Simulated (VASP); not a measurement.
Input of a VASP 6.6.1 run:

INCAR

```
  PREC = Accurate
  ENCUT = 520
  EDIFF = 1E-6
  ISMEAR = 0
  SIGMA = 0.1
  LREAL = False
  LASPH = True
  NELM = 60
  ALGO = Normal
  ISIF = 2
  LWAVE = False
  LCHARG = False
  GGA = PE
  NBANDS = 39
```

The input KPOINTS:

```
Automatic mesh
0
Gamma
  4 4 2
```

The input POSCAR:

```
Ge3Te2O
1.0
    3.8117805915      0.0000000000      0.0000000000
    0.0000000000      3.8117805915      0.0000000000
    0.0000000000      0.0000000000      9.0415796120
Ge Te O
3 2 1
Direct
    0.5000000000      0.0000000000      0.3887384573
    0.0000000000      0.5000000000      0.6112615427
    0.0000000000      0.0000000000      0.0000000000
    0.5000000000      0.0000000000      0.7242297454
    0.0000000000      0.5000000000      0.2757702546
    0.5000000000      0.5000000000      0.0000000000
```

Potentials or basis: VASP PAW PBE potentials, release 64 (Ge_d, Te, O).

Launch:

```console
$ cat potpaw_PBE.64/Ge_d/POTCAR potpaw_PBE.64/Te/POTCAR potpaw_PBE.64/O/POTCAR > POTCAR
$ mpirun -np 1 vasp_std > vasp.out
```

Q: Estimate the band gap on the k mesh.

A: Zero (bands 30 and 31 overlap by 1.16 eV).

Q: Estimate the largest force.

A: 0.025 eV/Å.

Forces in eV/Å, atoms in the order of the input:
```
Ge   0.000  0.000 -0.003
Ge   0.000  0.000  0.003
Ge   0.000  0.000  0.000
Te   0.000  0.000  0.025
Te   0.000  0.000 -0.025
O    0.000  0.000  0.000
```

Caveat: the k points lie up to 0.41 Å⁻¹ apart, too coarse for converged energies and pressures of a metal; spin-orbit coupling is left out, which moves the levels of the heavy elements.

Time and hardware: the PBE single point behind this (6 atoms in its input) took 76 s of wall time on one MPI rank of Intel Xeon Platinum 8488C (Sapphire Rapids). The host was shared with other jobs, which can slow a run.
